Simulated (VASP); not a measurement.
# MgO2 (I4/mcm) in VASP: notebook, part 2 of 2

VASP 6.6.1. The steps go on from the part before.

### Step 3. Single point, PBE

This run uses another cell than the first one, of 8.60 Å³/atom.

The input, INCAR:

```
  ALGO = Normal
  EDIFF = 1E-6
  ENCUT = 600
  GGA = PE
  GGA_COMPAT = False
  ISIF = 2
  ISMEAR = 0
  LASPH = True
  LCHARG = False
  LREAL = False
  LWAVE = False
  NBANDS = 23
  NELM = 120
  PREC = Accurate
  SIGMA = 0.01
```

The input, KPOINTS:

```
k-points
0
Gamma
  8 8 8
```

The input, POSCAR:

```
MgO2
1.0
   -2.1901111168      2.1901111168      2.6895569532
    2.1901111168     -2.1901111168      2.6895569532
    2.1901111168      2.1901111168     -2.6895569532
Mg O
2 4
Direct
    0.2500000000      0.2500000000      0.0000000000
    0.7500000000      0.7500000000      0.0000000000
    0.1197949079      0.6197949079      0.7395898158
    0.6197949079      0.8802050921      0.5000000000
    0.8802050921      0.3802050921      0.2604101842
    0.3802050921      0.1197949079      0.5000000000
```

Potentials or basis: VASP PAW PBE potentials, release 64 (Mg, O).

Launch:

```sh
> cat potpaw_PBE.64/Mg/POTCAR potpaw_PBE.64/O/POTCAR > POTCAR
> mpirun -np 1 vasp_std > vasp.out
```

OUTCAR:

```text
EDIFF = 1E-6
   ENCUT = 600
   GGA = PE
   ISIF = 2
   ISMEAR = 0
   LASPH = True
   LREAL = False
   NELM = 120
   PREC = Accurate

 ion  position               nearest neighbor table
   1  0.250  0.250  0.000-   5 2.20   4 2.20   3 2.20   5 2.20   6 2.20   6 2.20   3 2.20   4 2.20
                             2 2.69   2 2.69   2 3.10   2 3.10   2 3.10   2 3.10
   2  0.750  0.750  0.000-   6 2.20   5 2.20   3 2.20   4 2.20   5 2.20   4 2.20   6 2.20   3 2.20
                             1 2.69   1 2.69   1 3.10   1 3.10   1 3.10   1 3.10
   3  0.120  0.620  0.740-   5 1.48   1 2.20   1 2.20   2 2.20   2 2.20
   4  0.620  0.880  0.500-   6 1.48   2 2.20   1 2.20   2 2.20   1 2.20
   5  0.880  0.380  0.260-   3 1.48   2 2.20   1 2.20   2 2.20   1 2.20
   6  0.380  0.120  0.500-   4 1.48   1 2.20   2 2.20   1 2.20   2 2.20

  LATTYP: Found a body centered tetragonal cell.
 ALAT       =     4.3802222336
 C/A-ratio  =     1.2280458889

  Lattice vectors:

 A1 = (  -2.1901111168,   2.1901111168,   2.6895569532)
 A2 = (   2.1901111168,  -2.1901111168,   2.6895569532)
[... 190 lines left out ...]
 cond. band min:       8.0343682057   @ k =  -0.2500   0.2500   0.2500
 fundamental gap:      2.8578215249
 Fermi energy:         5.2798555108

 k-point     1 :       0.0000    0.0000    0.0000
  band No.  band energies     occupation
      1     -17.6535      2.00000
      2     -15.8277      2.00000
      3     -10.5715      2.00000
      4     -10.5715      2.00000
      5      -2.2743      2.00000
      6      -1.8807      2.00000
[... 613 lines left out ...]
     22      16.1322      0.00000
     23      20.2832      0.00000

 [... further k-points ...]

------------------------ aborting loop because EDIFF is reached ----------------------------------------

  FORCE on cell =-STRESS in cart. coord.  units (eV):
  Direction    XX          YY          ZZ          XY          YZ          ZX
  --------------------------------------------------------------------------------------
  -------------------------------------------------------------------------------------
  Total        1.8818256      1.8818256      1.4624731      0.0000000      0.0000000      0.0000000
  in kB       58.4274494     58.4274494     45.4072755      0.0000000      0.0000000      0.0000000
  external PRESSURE =      54.0873914 kB  Pullay stress =       0.0000000 kB

 VOLUME and BASIS-vectors are now :
 -----------------------------------------------------------------------------
  energy-cutoff  :      600.00
  volume of cell :       51.60
      direct lattice vectors                 reciprocal lattice vectors
    -2.190111117  2.190111117  2.689556953     0.000000000  0.228298919  0.185904225
     2.190111117 -2.190111117  2.689556953     0.228298919  0.000000000  0.185904225
     2.190111117  2.190111117 -2.689556953     0.228298919  0.228298919  0.000000000

 POSITION                                       TOTAL-FORCE (eV/Angst)
 -----------------------------------------------------------------------------------
      0.00000      0.00000      1.34478        -0.000000      0.000000      0.000000
      0.00000      0.00000      4.03434        -0.000000      0.000000      0.000000
      2.71484      0.52473      0.00000         0.224645      0.224645      0.000000
      1.66538      0.52473      2.68956        -0.224645      0.224645     -0.000000
     -0.52473      1.66538      2.68956        -0.224645     -0.224645     -0.000000
      0.52473      1.66538      0.00000         0.224645     -0.224645     -0.000000
 -----------------------------------------------------------------------------------
    total drift:                               -0.000000      0.000000      0.000000

  FREE ENERGIE OF THE ION-ELECTRON SYSTEM (eV)
  ---------------------------------------------------
  free  energy   TOTEN  =       -31.7682245076 eV

  energy  without entropy=      -31.7682245076  energy(sigma->0) =      -31.76822451
```

OSZICAR:

```text
N       E                     dE             d eps       ncg     rms          rms(c)
DAV:   1     0.149416554843E+03    0.14942E+03   -0.16260E+04  2714   0.129E+03
DAV:   2    -0.258902658108E+02   -0.17531E+03   -0.16756E+03  3520   0.268E+02
DAV:   3    -0.341838317375E+02   -0.82936E+01   -0.82525E+01  3337   0.589E+01
DAV:   4    -0.342250699473E+02   -0.41238E-01   -0.41235E-01  2980   0.465E+00
DAV:   5    -0.342252716146E+02   -0.20167E-03   -0.20167E-03  3390   0.315E-01    0.115E+01
DAV:   6    -0.320106638068E+02    0.22146E+01   -0.38929E+00  3120   0.135E+01    0.502E+00
DAV:   7    -0.317925702536E+02    0.21809E+00   -0.36166E-01  3191   0.447E+00    0.231E+00
DAV:   8    -0.317679513526E+02    0.24619E-01   -0.87482E-02  2959   0.253E+00    0.304E-01
DAV:   9    -0.317682845276E+02   -0.33317E-03   -0.14458E-02  3260   0.822E-01    0.139E-01
DAV:  10    -0.317681925237E+02    0.92004E-04   -0.79333E-04  3036   0.221E-01    0.414E-02
DAV:  11    -0.317682249158E+02   -0.32392E-04   -0.51045E-05  3292   0.595E-02    0.148E-02
DAV:  12    -0.317682243436E+02    0.57216E-06   -0.10401E-05  3288   0.225E-02    0.160E-03
DAV:  13    -0.317682245076E+02   -0.16404E-06   -0.29745E-07  1602   0.429E-03
   1 F= -.31768225E+02 E0= -.31768225E+02  d E =-.491072E-51
```

Run time: 80 s. Hardware: 1 thread of Intel Xeon 8481C, shared host; peak memory 0.24 GiB.

What came out:

```yaml
Free_energy: -31.7682 eV
Pressure: 5.4 GPa
Largest_force: 0.318 eV/Å
Band_gap_on_the_k_mesh: 2.86 eV (least direct gap 3.74 eV)
```

Forces on the atoms (eV/Å):
```
Mg   0.000  0.000  0.000
Mg   0.000  0.000  0.000
O    0.225  0.225  0.000
O   -0.225  0.225  0.000
O   -0.225 -0.225  0.000
O    0.225 -0.225  0.000
```

Stress tensor (GPa, compression positive):
```
5.84 0.00 0.00
0.00 5.84 0.00
0.00 0.00 4.54
```

Caveat: the cell stands under pressure. A k mesh can miss the band edges.
